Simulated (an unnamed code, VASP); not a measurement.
# Al3GaN4: VASP beside the unnamed code

```xyz
8
Lattice="3.3522 0.0000 0.0000 0.0000 3.3522 0.0000 0.0000 0.0000 9.4815" Properties=species:S:1:pos:R:3 pbc="T T T"
Al    0.0000    0.0000    2.3704
Al    1.6761    1.6761    4.7408
Al    0.0000    0.0000    7.1111
Ga    1.6761    1.6761    0.0000
N     0.0000    0.0000    0.0000
N     1.6761    1.6761    2.3704
N     0.0000    0.0000    4.7408
N     1.6761    1.6761    7.1111
```

Alike in both runs: task single point; functional PBE; k mesh 6 × 6 × 2; occupations gaussian, width 0.1 eV; no spin polarisation.

|  | VASP | unnamed code |
| --- | --- | --- |
| version | VASP 6.6.1 | unnamed code |
| potentials or method | VASP PAW PBE potentials, release 64 (Al, Ga_d, N), cutoff 520 eV | scalar-relativistic, plane waves, PAW |
| valence electrons in the cell | 42 | 42 |

The unnamed code gave:

| Property | Result |
| --- | --- |
| gap on the k mesh at the Fermi level (eV) | none |
| rms of the force components (eV/Å) | 0.121 |

**Question.** What did VASP give for the same quantities?

**Answer.** gap on the k mesh at the Fermi level (eV): none; rms of the force components (eV/Å): 0.123.

Atom by atom the forces differ by 0.003 eV/Å (rms over components). A gap of «none» marks a metal or a gap that the smearing closes.

How long it took:

|  | VASP | unnamed code |
| --- | --- | --- |
| wall time | not given | 5.2 s |
| run on | 1 core | 1 thread |
| processor | Intel Xeon Platinum 8559C (Emerald Rapids) | Intel Xeon at 2.7 GHz |
| launch command | `mpirun -np 1 vasp_std > vasp.out` | `dft run input.yaml --threads 1 --pin off --max-ram 2560MiB --backend cpu --events-out ev --progress --plain --runs-dir out` |

Each run was timed once on a host shared with other jobs, which can slow it. A run may also have computed things that aren't shown. The unnamed code was a development build. These times show the scale of the cost.
